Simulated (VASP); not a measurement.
## ZnSe: single point with LDA+U

Crystal: ZnSe.

```
Zn Se
1.0
     0.00000    2.82907    2.82907
     2.82907    0.00000    2.82907
     2.82907    2.82907    0.00000
Zn Se
1 1
Direct
  0.00101 0.99686 0.00139
  0.25351 0.25039 0.24855
```

```yaml
Program: VASP 6.6.1
Task: single point
Functional: LDA
Potentials_or_basis: VASP PAW LDA potentials, release 64 (Zn, Se)
Cutoff: 500 eV
k_mesh: 4 × 4 × 4
Occupations: gaussian, width 0.01 eV
Spin: no spin polarisation
Hubbard_terms: Zn d U = 3.5 eV
```

| Quantity | Value |
| --- | --- |
| Pressure | -3.3 GPa |
| Largest force | 0.090 eV/Å |
| Band gap on the k mesh | 1.23 eV |

Forces on the atoms (eV/Å):
```
Zn   0.011 -0.006  0.089
Se  -0.011  0.006 -0.089
```

Stress tensor (GPa, compression positive):
```
-3.26 -0.25  0.02
-0.25 -3.26 -0.03
 0.02 -0.03 -3.27
```

Levels at points of the mesh, in eV from the valence-band top:
```tsv
k point	band 5	band 6	band 7	band 8	band 9	band 10	band 11	band 12	band 13	band 14
(0.00, 0.00, 0.00)	-7.65	-7.65	-0.04	-0.02	0.00	1.23	5.82	5.84	5.85	9.79
(0.50, 0.00, 0.00)	-7.64	-7.47	-5.21	-0.87	-0.82	2.51	6.30	6.38	8.42	10.87
(0.00, 0.50, 0.00)	-7.64	-7.47	-5.21	-0.87	-0.82	2.52	6.31	6.38	8.42	10.86
(0.00, 0.00, 0.50)	-7.63	-7.47	-5.16	-0.87	-0.82	2.48	6.28	6.36	8.40	10.88
(0.50, 0.50, 0.50)	-7.63	-7.47	-5.16	-0.87	-0.82	2.48	6.28	6.36	8.40	10.88
(0.50, 0.50, 0.00)	-7.60	-7.42	-4.86	-2.14	-2.11	2.82	3.38	10.67	11.19	11.25
(0.00, 0.50, 0.50)	-7.60	-7.42	-4.86	-2.13	-2.12	2.82	3.38	10.67	11.22	11.22
(0.50, 0.00, 0.50)	-7.60	-7.42	-4.86	-2.13	-2.13	2.82	3.38	10.67	11.22	11.22
```

Eigenvalues of the final occupation matrices:
| site | spin | trace | eigenvalues |
| --- | --- | --- | --- |
| site 1 d | 1 | 4.93 | 0.98 0.98 0.99 0.99 0.99 |
| site 1 d | 2 | 4.93 | 0.98 0.98 0.99 0.99 0.99 |

Wall time 16 s on 1 thread of Intel(R) Xeon(R) Processor (Emerald Rapids), with other jobs on the host, peak memory 0.16 GiB.

Caveat: the k points lie up to 0.48 Å⁻¹ apart.
